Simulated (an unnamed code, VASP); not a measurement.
MgO: VASP beside the unnamed code

```xyz
128
Lattice="0.0000 8.5088 8.5088 8.5088 0.0000 8.5088 8.5088 8.5088 0.0000" Properties=species:S:1:pos:R:3 pbc="T T T"
Mg    0.0000    0.0000    0.0000
Mg    2.1272    2.1272    0.0000
Mg    4.2544    4.2544    0.0000
Mg    6.3816    6.3816    0.0000
Mg    2.1272    0.0000    2.1272
Mg    4.2544    2.1272    2.1272
Mg    6.3816    4.2544    2.1272
Mg    8.5088    6.3816    2.1272
Mg    4.2544    0.0000    4.2544
Mg    6.3816    2.1272    4.2544
Mg    8.5088    4.2544    4.2544
Mg   10.6360    6.3816    4.2544
Mg    6.3816    0.0000    6.3816
Mg    8.5088    2.1272    6.3816
Mg   10.6360    4.2544    6.3816
Mg   12.7631    6.3816    6.3816
Mg    0.0000    2.1272    2.1272
Mg    2.1272    4.2544    2.1272
Mg    4.2544    6.3816    2.1272
Mg    6.3816    8.5088    2.1272
Mg    2.1272    2.1272    4.2544
Mg    4.2544    4.2544    4.2544
Mg    6.3816    6.3816    4.2544
Mg    8.5088    8.5088    4.2544
Mg    4.2544    2.1272    6.3816
Mg    6.3816    4.2544    6.3816
Mg    8.5088    6.3816    6.3816
Mg   10.6360    8.5088    6.3816
Mg    6.3816    2.1272    8.5088
Mg    8.5088    4.2544    8.5088
Mg   10.6360    6.3816    8.5088
Mg   12.7631    8.5088    8.5088
Mg    0.0000    4.2544    4.2544
Mg    2.1272    6.3816    4.2544
Mg    4.2544    8.5088    4.2544
Mg    6.3816   10.6360    4.2544
Mg    2.1272    4.2544    6.3816
Mg    4.2544    6.3816    6.3816
Mg    6.3816    8.5088    6.3816
Mg    8.5088   10.6360    6.3816
Mg    4.2544    4.2544    8.5088
Mg    6.3816    6.3816    8.5088
Mg    8.5088    8.5088    8.5088
Mg   10.6360   10.6360    8.5088
Mg    6.3816    4.2544   10.6360
Mg    8.5088    6.3816   10.6360
Mg   10.6360    8.5088   10.6360
Mg   12.7631   10.6360   10.6360
Mg    0.0000    6.3816    6.3816
Mg    2.1272    8.5088    6.3816
Mg    4.2544   10.6360    6.3816
Mg    6.3816   12.7631    6.3816
Mg    2.1272    6.3816    8.5088
Mg    4.2544    8.5088    8.5088
Mg    6.3816   10.6360    8.5088
Mg    8.5088   12.7631    8.5088
Mg    4.2544    6.3816   10.6360
Mg    6.3816    8.5088   10.6360
Mg    8.5088   10.6360   10.6360
Mg   10.6360   12.7631   10.6360
Mg    6.3816    6.3816   12.7631
Mg    8.5088    8.5088   12.7631
Mg   10.6360   10.6360   12.7631
Mg   12.7631   12.7631   12.7631
O     2.1272    2.1272    2.1272
O     4.2544    4.2544    2.1272
O     6.3816    6.3816    2.1272
O     8.5088    8.5088    2.1272
O     4.2544    2.1272    4.2544
O     6.3816    4.2544    4.2544
O     8.5088    6.3816    4.2544
O    10.6360    8.5088    4.2544
O     6.3816    2.1272    6.3816
O     8.5088    4.2544    6.3816
O    10.6360    6.3816    6.3816
O    12.7631    8.5088    6.3816
O     8.5088    2.1272    8.5088
O    10.6360    4.2544    8.5088
O    12.7631    6.3816    8.5088
O    14.8903    8.5088    8.5088
O     2.1272    4.2544    4.2544
O     4.2544    6.3816    4.2544
O     6.3816    8.5088    4.2544
O     8.5088   10.6360    4.2544
O     4.2544    4.2544    6.3816
O     6.3816    6.3816    6.3816
O     8.5088    8.5088    6.3816
O    10.6360   10.6360    6.3816
O     6.3816    4.2544    8.5088
O     8.5088    6.3816    8.5088
O    10.6360    8.5088    8.5088
O    12.7631   10.6360    8.5088
O     8.5088    4.2544   10.6360
O    10.6360    6.3816   10.6360
O    12.7631    8.5088   10.6360
O    14.8903   10.6360   10.6360
O     2.1272    6.3816    6.3816
O     4.2544    8.5088    6.3816
O     6.3816   10.6360    6.3816
O     8.5088   12.7631    6.3816
O     4.2544    6.3816    8.5088
O     6.3816    8.5088    8.5088
O     8.5088   10.6360    8.5088
O    10.6360   12.7631    8.5088
O     6.3816    6.3816   10.6360
O     8.5088    8.5088   10.6360
O    10.6360   10.6360   10.6360
O    12.7631   12.7631   10.6360
O     8.5088    6.3816   12.7631
O    10.6360    8.5088   12.7631
O    12.7631   10.6360   12.7631
O    14.8903   12.7631   12.7631
O     2.1272    8.5088    8.5088
O     4.2544   10.6360    8.5088
O     6.3816   12.7631    8.5088
O     8.5088   14.8903    8.5088
O     4.2544    8.5088   10.6360
O     6.3816   10.6360   10.6360
O     8.5088   12.7631   10.6360
O    10.6360   14.8903   10.6360
O     6.3816    8.5088   12.7631
O     8.5088   10.6360   12.7631
O    10.6360   12.7631   12.7631
O    12.7631   14.8903   12.7631
O     8.5088    8.5088   14.8903
O    10.6360   10.6360   14.8903
O    12.7631   12.7631   14.8903
O    14.8903   14.8903   14.8903
```

Alike in both runs: task single point; functional PBE; k mesh 1 × 1 × 1; no spin polarisation.

|  | VASP | unnamed code |
| --- | --- | --- |
| version | VASP 6.6.1 | unnamed code |
| potentials or method | VASP PAW PBE potentials, release 64 (Mg, O) | plane-wave PAW DFT |
| plane-wave cutoff (eV) | 600 | 420 |
| occupations | gaussian, width 0.01 eV | fixed |
| valence electrons in the cell | 512 | 1024 |

|  | VASP | unnamed code | unnamed code less VASP |
| --- | --- | --- | --- |
| gap on the k mesh at the Fermi level (eV) | 4.43 | 4.45 | +0.019 |

VASP's potentials hold 512 valence electrons a cell and the unnamed code's 1024, so a difference there can come from the potentials and not from the codes.

The k mesh is coarse, so the values compare programs but aren't converged.

Run times:

|  | VASP | unnamed code |
| --- | --- | --- |
| wall time | not given | 5.8 s |
| run on | 1 core | 4 threads |
| processor | Intel Xeon 8259CL | AMD EPYC 7R13 (Zen 3) |
| GPUs | none | 1 NVIDIA H100 GPU |
| launch command | `mpirun -np 1 vasp_gam > vasp.out` | not recorded |

Each time is that of a single run on a shared host, so it is rough. A run may also have computed things that aren't shown. The unnamed code was a development build.
